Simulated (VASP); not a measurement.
**BN: relaxation of cell and atoms with LDA**

The system is BN.

```xyz
4
Lattice="2.5231 0.0000 0.0000 -1.2616 2.1851 0.0000 0.0000 0.0000 4.1753" Properties=species:S:1:pos:R:3 pbc="T T T"
B     0.0000    1.4567   -0.0006
B     1.2616    0.7284    2.0870
N     0.0000    1.4567    1.5622
N     1.2616    0.7284    3.6498
```

```json
{
  "Program": "VASP 6.6.1",
  "Task": "relaxation of cell and atoms",
  "Functional": "LDA",
  "Potentials or basis": "VASP PAW LDA potentials, release 64 (B, N)",
  "Cutoff": "600 eV",
  "k mesh": "12 × 12 × 6",
  "Occupations": "gaussian, width 0.02 eV",
  "Spin": "no spin polarisation",
  "Dipole correction": "no",
  "Further INCAR settings": "ALGO = Normal; EDIFF = 1e-07; IBRION = 2; EDIFFG = -0.002; NSW = 100; ISIF = 3"
}
```

| Item | Value |
| --- | --- |
| Relaxed volume | 5.77 Å³/atom |
| Relaxed cell | a = 2.525 Å, b = 2.525 Å, c = 4.178 Å, α = 90.00°, β = 90.00°, γ = 120.00° |
| Space group after relaxing (to 0.1 Å) | P6_3mc (No. 186) |
| Energy gained by relaxing | 0.0 meV/atom |
| Ionic steps | 3 |
| Pressure after relaxing | 0.0 GPa |
| Band gap on the k mesh | 4.91 eV (least direct gap 8.27 eV) |

Step by step:
| step | energy change (eV) | largest force (eV/Å) | pressure (GPa) | volume (Å³) |
| --- | --- | --- | --- | --- |
| 1 | 0.0000 | 0.0090 | 0.74 | 23.02 |
| 2 | 0.0000 | 0.0091 | -0.79 | 23.11 |
| 3 | -0.0001 | 0.0002 | 0.00 | 23.06 |

Final structure:
```
B N
1.0
     2.52471    0.00000    0.00000
    -1.26236    2.18647    0.00000
     0.00000    0.00000    4.17768
B N
2 2
Direct
  0.33333 0.66667 0.99980
  0.66667 0.33333 0.49980
  0.33333 0.66667 0.37420
  0.66667 0.33333 0.87420
```

Levels at points of the mesh, in eV from the valence-band top:
```
           k point  band 5  band 6  band 7  band 8  band 9  band 10  band 11  band 12
(0.00, 0.00, 0.00)   -2.18   -0.30    0.00    0.00    8.33     8.33     8.62     9.91
(0.50, 0.00, 0.00)   -7.04   -5.13   -4.59   -2.17    6.70     7.88    10.59    11.63
(0.00, 0.00, 0.50)   -1.21   -1.21   -1.21   -1.21    9.68     9.68     9.92     9.92
(0.50, 0.00, 0.50)   -3.88   -3.88   -3.67   -3.67    6.57     6.57    10.13    10.13
```

It took 32 s on 1 thread of Intel Xeon 8481C, with other jobs on the host, peak memory 0.14 GiB.

A k mesh can miss the band edges.
